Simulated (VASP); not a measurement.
# Zn3CdSe3S (P1) in VASP: settings compared, part 2 of 2

VASP 6.6.1.

## Step 4: Single point, PBEsol

INCAR reads:

```
SYSTEM = Zn3CdSe3S
PREC = Accurate
ENCUT = 400
EDIFF = 1E-6
ISMEAR = -1
SIGMA = 0.05
LREAL = .False.
LASPH = .True.
NELM = 120
ALGO = Normal
ISIF = 2
LWAVE = .False.
LCHARG = .False.
GGA = PS
NBANDS = 46
GGA_COMPAT = .False.
```

KPOINTS reads:

```
regular mesh
0
Gamma
  4 3 2
  0 0 0
```

POSCAR reads:

```
Zn3CdSe3S
1.0
    2.8166860000     -2.8166860000      0.0000000000
    0.0000000000      0.0000000000      5.6333730000
   -5.7169880000     -5.7169880000      0.0000000000
Cd Se Zn S
1 3 3 1
Direct
    0.0047230000      0.9953550000      0.9984600000
    0.0118480000      0.2476410000      0.7486540000
    0.0057900000      0.2452360000      0.2601930000
    0.5059000000      0.7469560000      0.5054130000
    0.0022100000      0.0033610000      0.5094010000
    0.5029820000      0.4968270000      0.7522300000
    0.4939930000      0.5022650000      0.2599840000
    0.4883240000      0.7438010000      0.9945260000
```

Potentials or basis: VASP PAW PBE potentials, release 64 (Cd, Se, Zn, S).

Run with:

```console
$ cat potpaw_PBE.64/Cd/POTCAR potpaw_PBE.64/Se/POTCAR potpaw_PBE.64/Zn/POTCAR potpaw_PBE.64/S/POTCAR > POTCAR
$ mpirun -np 1 vasp_std > vasp.out
```

OUTCAR:

```text
SYSTEM = Zn3CdSe3S
   PREC = Accurate
   ENCUT = 400
   EDIFF = 1E-6
   ISMEAR = -1
   LREAL = .False.
   LASPH = .True.
   NELM = 120
   ISIF = 2
   GGA = PS

 ion  position               nearest neighbor table
   1  0.005  0.995  0.998-   8 2.39   2 2.47   8 2.50   3 2.54
   2  0.012  0.248  0.749-   5 2.37   6 2.41   6 2.47   1 2.47
   3  0.006  0.245  0.260-   7 2.42   5 2.43   7 2.50   1 2.54
   4  0.506  0.747  0.505-   7 2.42   6 2.44   5 2.45   5 2.47
   5  0.002  0.003  0.509-   2 2.37   3 2.43   4 2.45   4 2.47
   6  0.503  0.497  0.752-   8 2.40   2 2.41   4 2.44   2 2.47
   7  0.494  0.502  0.260-   4 2.42   3 2.42   3 2.50   8 2.54
   8  0.488  0.744  0.995-   1 2.39   6 2.40   1 2.50   7 2.54

  LATTYP: Found a simple orthorhombic cell.
 ALAT       =     3.9833955421
 B/A-ratio  =     1.4142138134
 C/A-ratio  =     2.0296859501

  Lattice vectors:

 A1 = (   2.8166860000,  -2.8166860000,   0.0000000000)
 A2 = (   0.0000000000,   0.0000000000,   5.6333730000)
 A3 = (  -5.7169880000,  -5.7169880000,   0.0000000000)

Analysis of symmetry for initial positions (statically):
=====================================================================
 Subroutine PRICEL returns:
 Original cell was already a primitive cell.

 Routine SETGRP: Setting up the symmetry group for a
 simple orthorhombic supercell.

 Subroutine GETGRP returns: Found  1 space group operations
 (whereof  1 operations were pure point group operations)
 out of a pool of  8 trial point group operations.

The static configuration has the point symmetry C_1 .

Analysis of symmetry for dynamics (positions and initial velocities):
=====================================================================
 Subroutine PRICEL returns:
 Original cell was already a primitive cell.

 Routine SETGRP: Setting up the symmetry group for a
 simple orthorhombic supercell.

[... 127 lines left out ...]
  Fermi-wavevector in a.u.,A,eV,Ry     =   1.203052  2.273438 19.692163  1.447333
  Thomas-Fermi vector in A             =   2.338816
   LORBIT       =      0    0 simple, 1 ext, 2 COOP (PROOUT), +10 PAW based schemes
   GGA     = PS    functional components
   LHFCALC =     F    Hartree Fock is set to
   AEXX    =    0.0000 exact exchange contribution
   IVDW    =     0    specifies the selected vdW correction
   LEPSILON=     F    determine dielectric tensor
   LRPA    =     F    only Hartree local field effects (RPA)
 non-spin polarized calculation
  energy-cutoff  :      400.00
  volume of cell :      181.43
 maximum number of plane-waves:      3312
 NGX is ok and might be reduce to    28

 number of electron      71.9999973 magnetization

 Free energy of the ion-electron system (eV)
  ---------------------------------------------------
  ext. energy  EPLUGINS =         0.00000000
  ---------------------------------------------------
  free energy    TOTEN  =       -26.74496220 eV

  energy without entropy =      -26.74496056  energy(sigma->0) =      -26.74496138

 E-fermi :   2.2860     XC(G=0):  -9.6031

 val. band max:        1.7095420102   @ k =   0.0000   0.0000   0.0000
 cond. band min:       2.8390785941   @ k =   0.0000   0.0000   0.0000
 fundamental gap:      1.1295365839
 Fermi energy:         2.2860483336

 k-point     1 :       0.0000    0.0000    0.0000
  band No.  band energies     occupation
      1     -11.6481      2.00000
      2     -11.0098      2.00000
      3     -10.7343      2.00000
      4     -10.5277      2.00000
      5      -6.3701      2.00000
      6      -6.2341      2.00000
[... 675 lines left out ...]
     45       8.9329      0.00000
     46       9.0314      0.00000

------------------------ aborting loop because EDIFF is reached ----------------------------------------

  FORCE on cell =-STRESS in cart. coord.  units (eV):
  Direction    XX          YY          ZZ          XY          YZ          ZX
  --------------------------------------------------------------------------------------
  -------------------------------------------------------------------------------------
  Total        1.6735142      1.6631910      1.5703410     -0.2148662      0.1228268     -0.0303271
  in kB       14.7786840     14.6875203     13.8675693     -1.8974682      1.0846742     -0.2678168
  external PRESSURE =      14.4445912 kB  Pullay stress =       0.0000000 kB

 VOLUME and BASIS-vectors are now :
 -----------------------------------------------------------------------------
  energy-cutoff  :      400.00
  volume of cell :      181.43
      direct lattice vectors                 reciprocal lattice vectors
     2.816686000 -2.816686000  0.000000000     0.177513574 -0.177513574  0.000000000
     0.000000000  0.000000000  5.633373000     0.000000000  0.000000000  0.177513543
    -5.716988000 -5.716988000  0.000000000    -0.087458641 -0.087458641  0.000000000

 POSITION                                       TOTAL-FORCE (eV/Angst)
 -----------------------------------------------------------------------------------
     -5.69488     -5.72149      5.60721        -0.698473      0.051363     -0.403823
     -4.24667     -4.31342      1.39505         0.269307      0.657438      0.937942
     -1.47121     -1.50383      1.38151        -0.460941     -0.082757      0.626660
     -1.46448     -4.31440      4.20788        -0.043467      0.039378      0.235330
     -2.90601     -2.91846      0.01893         0.253086      0.152472     -0.291645
     -2.88375     -5.71723      2.79881        -0.115466     -0.368445      0.312931
     -0.09490     -2.87775      2.82945         0.589469      0.281788      0.113634
     -4.31024     -7.06115      4.19011         0.206484     -0.731237     -1.531029
 -----------------------------------------------------------------------------------
    total drift:                               -0.003223     -0.002568      0.000929

  FREE ENERGIE OF THE ION-ELECTRON SYSTEM (eV)
  ---------------------------------------------------
  free  energy   TOTEN  =       -26.7449622040 eV

  energy  without entropy=      -26.7449605623  energy(sigma->0) =      -26.74496138
```

It took 80 s on 1 thread of Intel Xeon 8481C, shared host; peak memory 0.27 GiB.

What came out:

| Item | Value |
| --- | --- |
| Free energy | -26.7450 eV |
| Pressure | 1.4 GPa |
| Largest force | 1.709 eV/Å |
| Band gap on the k mesh | 1.13 eV |

Forces on the atoms (eV/Å):
```
Cd  -0.698  0.051 -0.404
Se   0.269  0.657  0.938
Se  -0.461 -0.083  0.627
Se  -0.043  0.039  0.235
Zn   0.253  0.152 -0.292
Zn  -0.115 -0.368  0.313
Zn   0.589  0.282  0.114
S    0.206 -0.731 -1.531
```

Caveat: the PAW data sets were made with another functional, which shifts forces and pressure a little.
